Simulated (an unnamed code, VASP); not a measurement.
# TiCo in VASP and in the unnamed code

INCAR

```
SYSTEM = TiCo
PREC = Accurate
ENCUT = 520
EDIFF = 1E-7
ISMEAR = 0
SIGMA = 0.15
LREAL = .False.
LASPH = .True.
NELM = 150
ALGO = Fast
ISIF = 2
LWAVE = .False.
LCHARG = .False.
ISPIN = 2
MAGMOM = 0 0.75
LORBIT = 11
LMAXMIX = 4
GGA = PS
NBANDS = 22
```

File KPOINTS:

```
regular mesh
0
Gamma
  20 20 20
  0 0 0
```

File POSCAR:

```
TiCo
1.0
    2.9385037636      0.0000000000      0.0000000000
    0.0000000000      2.9385037636      0.0000000000
    0.0000000000      0.0000000000      2.9385037636
Ti Co
1 1
Direct
    0.0000000000     -0.0340309246      0.0000000000
    0.5000000000      0.5276407599      0.5000000000
```

Input for the unnamed code:

```yaml
crystal:
  lattice:
    - [2.9385037636, 0.0, 0.0]
    - [0.0, 2.9385037636, 0.0]
    - [0.0, 0.0, 2.9385037636]
  atoms:
    - { symbol: Ti, position: [0.0, -0.0340309246, 0.0] }
    - { symbol: Co, position: [0.5, 0.5276407599, 0.5], spin: 0.75 }
basis:
  ecutwfc: 420
kpoints:
  mp_grid: { grid: [20, 20, 20] }
hamiltonian:
  xc: pbesol
scf:
  occupations: { method: gaussian, width: 0.15 }
output:
  forces: true
  stress: true
  eigenvalues: true
  populations: true
magnetization:
  spin_polarized: true
```

Change from the starting cell: mode 4 (235.3 1/cm) frozen in, largest displacement -0.100 Å.

Alike in both runs: task single point; functional PBEsol; k mesh 20 × 20 × 20; occupations gaussian, width 0.15 eV; collinear spin.

```csv
,VASP,unnamed code
version,VASP 6.6.1,unnamed code
potentials or method,"VASP PAW PBE potentials, release 64 (Ti_sv, Co)","scalar-relativistic, plane waves, PAW"
plane-wave cutoff (eV),520,420
valence electrons in the cell,21,29
```

VASP gave:

| Property | Result |
| --- | --- |
| gap on the k mesh at the Fermi level (eV) | none |
| pressure (GPa) | 1.1 |
| traceless stress, the component that is largest in VASP (GPa) | -1.19 |
| rms of the force components (eV/Å) | 0.516 |
| net moment per atom (μB) | 0.24 |
| size of the moment on the site where the two differ most (μB) | 0.49 |

Estimate the unnamed code's values.

gap on the k mesh at the Fermi level (eV): none; pressure (GPa): 1.8; traceless stress, the component that is largest in VASP (GPa): -1.17; rms of the force components (eV/Å): 0.529; net moment per atom (μB): 0.29; size of the moment on the site where the two differ most (μB): 0.58.

VASP's potentials were made for PBE, not for PBEsol. Site moments also hang on the region over which each program counts them. Atom by atom the forces differ by 0.013 eV/Å (rms over components). A gap of «none» marks a metal or a gap that the smearing closes. VASP's potentials hold 21 valence electrons a cell and the unnamed code's 29, so a difference there can come from the potentials and not from the codes.

Cost of the runs:

- unnamed code: 34 s of wall time on 2 threads of an Intel Xeon 6975P-C (Granite Rapids), started by `dft run input.yaml --threads 2 --pin off --max-ram 5120MiB --backend cpu --events-out ev --progress --plain --runs-dir out`.

Each time is that of a single run on a host shared with other jobs, which can slow it. A time includes anything else that the run computed. The unnamed code was a development build.
